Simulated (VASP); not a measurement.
# CoPtO2 (R-3m) in VASP: single point with PBE

Aim: the single point of CoPtO2 with PBE.

All numbers are computed with VASP 6.6.1; they aren't measurements. Logs are shortened: lines on timing, memory, paths and dates and some standing lists are left out, and cuts for length are marked.

## Step 1: The cell of the first run

The structure is trigonal, space group R-3m (No. 166). The conventional cell has a = 2.970 Å, b = 2.970 Å, c = 18.173 Å, α = 90.00°, β = 90.00°, γ = 120.00°. Co (site symmetry -3m) has 6 O at 1.97 Å within 2.6 Å. Within 2.7 Å of Pt (site symmetry -3m) lie 2 O at 2.06 Å. O (site symmetry 3m) has 3 Co at 1.97 Å and 1 Pt at 2.06 Å and 3 O at 2.59 Å within 2.6 Å.

## Step 2: Single point, PBE (11.57 Å³/atom)

Input file INCAR:

```
SYSTEM = CoPtO2
  PREC = Accurate
  ENCUT = 520
  EDIFF = 1E-6
  ISMEAR = 0
  SIGMA = 0.1
  LREAL = .False.
  LASPH = .True.
  NELM = 80
  ALGO = Normal
  ISIF = 2
  LWAVE = .False.
  LCHARG = .True.
  GGA = PE
  LELF = .True.
  LVHAR = .True.
  NBANDS = 24
```

Input file KPOINTS:

```
Automatic mesh
0
Gamma
  18 18 18
  0 0 0
```

Input file POSCAR:

```
CoPtO2
1.0
    1.4850840051      0.8574136501      6.0576512178
   -1.4850840051      0.8574136501      6.0576512178
    0.0000000000     -1.7148273002      6.0576512178
Co Pt O
1 1 2
Direct
    0.5000000000      0.5000000000      0.5000000000
    0.0000000000      0.0000000000      0.0000000000
    0.8868821830      0.8868821830      0.8868821830
    0.1131178170      0.1131178170      0.1131178170
```

Potentials or basis: VASP PAW PBE potentials, release 64 (Co, Pt, O).

Run with:

```console
$ cat potpaw_PBE.64/Co/POTCAR potpaw_PBE.64/Pt/POTCAR potpaw_PBE.64/O/POTCAR > POTCAR
$ mpirun -np 1 vasp_std > vasp.out
```

OUTCAR:

```text
SYSTEM = CoPtO2
   PREC = Accurate
   ENCUT = 520
   EDIFF = 1E-6
   ISMEAR = 0
   LREAL = .False.
   LASPH = .True.
   NELM = 80
   ISIF = 2
   GGA = PE

 ion  position               nearest neighbor table
   1  0.500  0.500  0.500-   4 1.97   3 1.97   4 1.97   4 1.97   3 1.97   3 1.97
   2  0.000  0.000  0.000-   3 2.06   4 2.06
   3  0.887  0.887  0.887-   1 1.97   1 1.97   1 1.97   2 2.06
   4  0.113  0.113  0.113-   1 1.97   1 1.97   1 1.97   2 2.06

  LATTYP: Found a trigonal (rhomboedric) cell.
 ALAT       =     6.2956946357
 COS(alpha) =     0.8887129252

  Lattice vectors:

 A1 = (   1.4850840051,   0.8574136501,   6.0576512178)
 A2 = (  -1.4850840051,   0.8574136501,   6.0576512178)
 A3 = (   0.0000000000,  -1.7148273002,   6.0576512178)

Analysis of symmetry for initial positions (statically):
=====================================================================
 Subroutine PRICEL returns:
 Original cell was already a primitive cell.

 Routine SETGRP: Setting up the symmetry group for a
 trigonal (rhombohedral) supercell.

 Subroutine GETGRP returns: Found 12 space group operations
 (whereof 12 operations were pure point group operations)
 out of a pool of 12 trial point group operations.

The static configuration has the point symmetry D_3d.

Analysis of symmetry for dynamics (positions and initial velocities):
=====================================================================
 Subroutine PRICEL returns:
 Original cell was already a primitive cell.

 Routine SETGRP: Setting up the symmetry group for a
 trigonal (rhombohedral) supercell.

 Subroutine GETGRP returns: Found 12 space group operations
 (whereof 12 operations were pure point group operations)
 out of a pool of 12 trial point group operations.

The dynamic configuration has the point symmetry D_3d.

 Subroutine INISYM returns: Found 12 space group operations
 (whereof 12 operations are pure point group operations),
 and found     1 'primitive' translations

----------------------------------------------------------------------------------------

                                     Primitive cell

  volume of cell :      46.2804

  direct lattice vectors                    reciprocal lattice vectors
     1.485084005  0.857413650  6.057651218     0.336681291  0.194383034  0.055026828
    -1.485084005  0.857413650  6.057651218    -0.336681291  0.194383034  0.055026828
     0.000000000 -1.714827300  6.057651218     0.000000000 -0.388766068  0.055026828

  length of vectors
     6.295694636  6.295694636  6.295694636     0.392641067  0.392641067  0.392641067

  position of ions in fractional coordinates (direct lattice)
     0.500000000  0.500000000  0.500000000
     0.000000000  0.000000000  0.000000000
     0.886882183  0.886882183  0.886882183
     0.113117817  0.113117817  0.113117817

  ion indices of the primitive-cell ions
   primitive index   ion index
                 1           1
                 2           2
                 3           3
                 4           4

----------------------------------------------------------------------------------------

 KPOINTS: Automatic mesh

Automatic generation of k-mesh.
 Grid dimensions read from file:
 generate k-points for:   18   18   18

 Generating k-lattice:

  Cartesian coordinates                     Fractional coordinates (reciprocal lattice)
     0.018704516  0.010799057  0.003057046     0.055555556 -0.000000000 -0.000000000
    -0.018704516  0.010799057  0.003057046    -0.000000000  0.055555556 -0.000000000
     0.000000000 -0.021598115  0.003057046    -0.000000000 -0.000000000  0.055555556

  Length of vectors
     0.021813393  0.021813393  0.021813393

  Shift w.r.t. Gamma in fractional coordinates (k-lattice)
     0.000000000  0.000000000  0.000000000

 Subroutine IBZKPT returns following result:
 ===========================================

 Found    580 irreducible k-points:

 Following reciprocal coordinates:
            Coordinates               Weight
  0.000000  0.000000  0.000000      1.000000
  0.055556  0.000000  0.000000      6.000000
  0.111111  0.000000  0.000000      6.000000
  0.166667 -0.000000  0.000000      6.000000
  0.222222 -0.000000  0.000000      6.000000
  0.277778  0.000000  0.000000      6.000000
[... 16 lines left out ...]
 -0.277778  0.055556  0.000000     12.000000
 -0.222222  0.055556 -0.000000     12.000000
 [... further k-points ...]
   k-points           NKPTS =    580   k-points in BZ     NKDIM =    580   number of bands    NBANDS=     24
   number of dos      NEDOS =    301   number of ions     NIONS =      4
   total plane-waves  NPLWV = 110592
   dimension x,y,z NGX =    48 NGY =   48 NGZ =   48
   dimension x,y,z NGXF=    96 NGYF=   96 NGZF=   96
   ions per type =               1   1   2
   NGX,Y,Z   is equivalent  to a cutoff of  12.68, 12.68, 12.68 a.u.
   NGXF,Y,Z  is equivalent  to a cutoff of  25.35, 25.35, 25.35 a.u.
 SYSTEM =  CoPtO2
   PREC   = accura    normal or accurate (medium, high low for compatibility)
   ISTART =      0    job   : 0-new  1-cont  2-samecut
   ICHARG =      2    charge: 1-file 2-atom 10-const
   ISPIN  =      1    spin polarized calculation?
   LNONCOLLINEAR =      F non collinear calculations
   LSORBIT =      F    spin-orbit coupling
   LASPH  =      T    aspherical Exc in radial PAW
   ENCUT  =  520.0 eV  38.22 Ry    6.18 a.u.  11.71 11.71 11.71*2*pi/ulx,y,z
   NELM   =     80;   NELMIN=  2; NELMDL= -5     # of ELM steps
   EDIFF  = 0.1E-05   stopping-criterion for ELM
   LREAL  =      F    real-space projection
   EDIFFG = 0.1E-04   stopping-criterion for IOM
   NSW    =      0    number of steps for IOM
   IBRION =     -1    ionic relax: 0-MD 1-quasi-New 2-CG
   NFREE  =      0    steps in history (QN), initial steepest desc. (CG)
   ISIF   =      2    stress and relaxation
   ISYM   =      2    0-nonsym 1-usesym 2-fastsym
   POTIM  = 0.5000    time-step for ionic-motion
   TEBEG  =    0.0;   TEEND  =   0.0 temperature during run
   PSTRESS=    0.0 pullay stress
   NELECT =      31.0000    total number of electrons
   NUPDOWN=      -1.0000    fix difference up-down
   EMIN   =  10.00;   EMAX   =-10.00  energy-range for DOS
   EFERMI =   0.00;   METHOD = LEGACY
   ISMEAR =     0;   SIGMA  =   0.10  broadening in eV -4-tet -1-fermi 0-gaus
   EFERMI_NEDOS =   21; number of points for ismear=-14 and -15
   IALGO  =     38    algorithm
   IMIX   =      4    mixing-type and parameters
     AMIX     =   0.40;   BMIX     =  1.00
     AMIX_MAG =   1.60;   BMIX_MAG =  1.00
  volume/ion in A,a.u.               =      11.57        78.08
  Fermi-wavevector in a.u.,A,eV,Ry     =   1.432396  2.706836 27.915865  2.051758
  Thomas-Fermi vector in A             =   2.552028
   LORBIT       =      0    0 simple, 1 ext, 2 COOP (PROOUT), +10 PAW based schemes
   GGA     = PE    functional components
   LHFCALC =     F    Hartree Fock is set to
   AEXX    =    0.0000 exact exchange contribution
   IVDW    =     0    specifies the selected vdW correction
   LEPSILON=     F    determine dielectric tensor
   LRPA    =     F    only Hartree local field effects (RPA)
 non-spin polarized calculation
 Gauss-broadening in eV      SIGMA  =   0.10
  energy-cutoff  :      520.00
  volume of cell :       46.28
 maximum number of plane-waves:      1282
   NGX = 23   NGY = 23   NGZ = 23

 number of electron      30.9999997 magnetization

 Free energy of the ion-electron system (eV)
  ---------------------------------------------------
  ext. energy  EPLUGINS =         0.00000000
  ---------------------------------------------------
  free energy    TOTEN  =       -26.21475812 eV

  energy without entropy =      -26.20977331  energy(sigma->0) =      -26.21226572

 E-fermi :   6.7783     XC(G=0): -11.9769

 val. band max:        6.7760276735   @ k =   0.5000   0.0000   0.0000
 cond. band min:       6.8275040983   @ k =   0.4444   0.4444   0.0000
 fundamental gap:      0.0514764248
 Fermi energy:         6.7783045158

 k-point     1 :       0.0000    0.0000    0.0000
  band No.  band energies     occupation
      1     -13.6361      2.00000
      2     -12.0073      2.00000
      3      -1.5920      2.00000
      4       0.9551      2.00000
      5       1.0990      2.00000
      6       1.0990      2.00000
[... 16 lines left out ...]
     23      22.4054      0.00000
     24      23.2122      0.00000

 k-point     2 :       0.0556    0.0000    0.0000
  band No.  band energies     occupation
      1     -13.6077      2.00000
      2     -12.0061      2.00000
      3      -1.5533      2.00000
      4       1.0119      2.00000
      5       1.0303      2.00000
      6       1.1142      2.00000
[... 16 lines left out ...]
     23      22.4226      0.00000
     24      22.8485      0.00000

 k-point     3 :       0.1111    0.0000    0.0000
  band No.  band energies     occupation
      1     -13.5246      2.00000
      2     -12.0032      2.00000
      3      -1.4427      2.00000
      4       0.8087      2.00000
      5       1.1584      2.00000
      6       1.2346      2.00000
[... 16 lines left out ...]
     23      22.0217      0.00000
     24      22.3010      0.00000

 k-point     4 :       0.1667   -0.0000    0.0000
  band No.  band energies     occupation
      1     -13.3935      2.00000
      2     -12.0004      2.00000
      3      -1.2749      2.00000
      4       0.5690      2.00000
      5       1.2278      2.00000
      6       1.5022      2.00000
[... 16 lines left out ...]
     23      21.1260      0.00000
     24      21.5020      0.00000

 k-point     5 :       0.2222   -0.0000    0.0000
  band No.  band energies     occupation
      1     -13.2244      2.00000
      2     -12.0005      2.00000
      3      -1.0719      2.00000
      4       0.3452      2.00000
      5       1.3167      2.00000
      6       1.6002      2.00000
[... 451 lines left out ...]
 k-point    22 :      -0.3333    0.0556    0.0000
  band No.  band energies     occupation
      1     -12.7367      2.00000
      2     -12.0272      2.00000
      3      -0.6243      2.00000
      4      -0.0919      2.00000
      5       0.9866      2.00000
      6       1.5392      2.00000
[... 16 lines left out ...]
     23      19.2347      0.00000
     24      20.6192      0.00000

 k-point    23 :      -0.2778    0.0556    0.0000
  band No.  band energies     occupation
      1     -12.9269      2.00000
      2     -12.0036      2.00000
      3      -0.7827      2.00000
      4       0.0727      2.00000
      5       1.1792      2.00000
      6       1.4585      2.00000
[... 16 lines left out ...]
     23      19.4698      0.00000
     24      21.1803      0.00000

 k-point    24 :      -0.2222    0.0556   -0.0000
  band No.  band energies     occupation
      1     -13.1207      2.00000
      2     -11.9932      2.00000
      3      -0.9777      2.00000
      4       0.2439      2.00000
      5       1.3142      2.00000
      6       1.5310      2.00000
[... 16 lines left out ...]
     23      19.9444      0.00000
     24      20.6341      0.00000

 [... further k-points ...]
[... 5 lines left out ...]
  --------------------------------------------------------------------------------------
  -------------------------------------------------------------------------------------
  Total       -4.9148470     -4.9148470     -4.9049677      0.0000000     -0.0000000     -0.0000000
  in kB     -170.1467498   -170.1467498   -169.8047374      0.0000000     -0.0000000     -0.0000000
  external PRESSURE =    -170.0327457 kB  Pullay stress =       0.0000000 kB

 VOLUME and BASIS-vectors are now :
 -----------------------------------------------------------------------------
  energy-cutoff  :      520.00
  volume of cell :       46.28
      direct lattice vectors                 reciprocal lattice vectors
     1.485084005  0.857413650  6.057651218     0.336681291  0.194383034  0.055026828
    -1.485084005  0.857413650  6.057651218    -0.336681291  0.194383034  0.055026828
     0.000000000 -1.714827300  6.057651218     0.000000000 -0.388766068  0.055026828

 POSITION                                       TOTAL-FORCE (eV/Angst)
 -----------------------------------------------------------------------------------
      0.00000      0.00000      9.08648         0.000000      0.000000     -0.000000
      0.00000      0.00000      0.00000         0.000000     -0.000000     -0.000000
      0.00000      0.00000     16.11727         0.000000     -0.000000      0.035234
      0.00000      0.00000      2.05568         0.000000     -0.000000     -0.035234
 -----------------------------------------------------------------------------------
    total drift:                               -0.000000      0.000000     -0.000000

  FREE ENERGIE OF THE ION-ELECTRON SYSTEM (eV)
  ---------------------------------------------------
  free  energy   TOTEN  =       -26.2147581236 eV

  energy  without entropy=      -26.2097733123  energy(sigma->0) =      -26.21226572
```

It took 43 min on 1 thread of Intel Xeon Platinum 8259CL at 2.50GHz (Skylake/Cascade Lake), shared host; peak memory 0.85 GiB.

Results:

| Item | Value |
| --- | --- |
| Free energy | -26.2148 eV |
| Pressure | -17.0 GPa |
| Largest force | 0.035 eV/Å |
| Band gap on the k mesh | zero (an odd number of electrons rules out a gap without spin polarisation) |

Forces in eV/Å, atoms in the order of the input:
```
Co   0.000  0.000  0.000
Pt   0.000  0.000  0.000
O    0.000  0.000  0.035
O    0.000  0.000 -0.035
```

Caveat: the cell stands under tension; spin-orbit coupling is left out, which moves the levels of the heavy elements; an odd number of electrons without spin polarisation forces a metal; a magnetic or distorted state may lie lower; the run has no spin polarisation; semilocal functionals often make such compounds metallic where correlation or magnetic order opens a gap, which also shifts bond lengths.
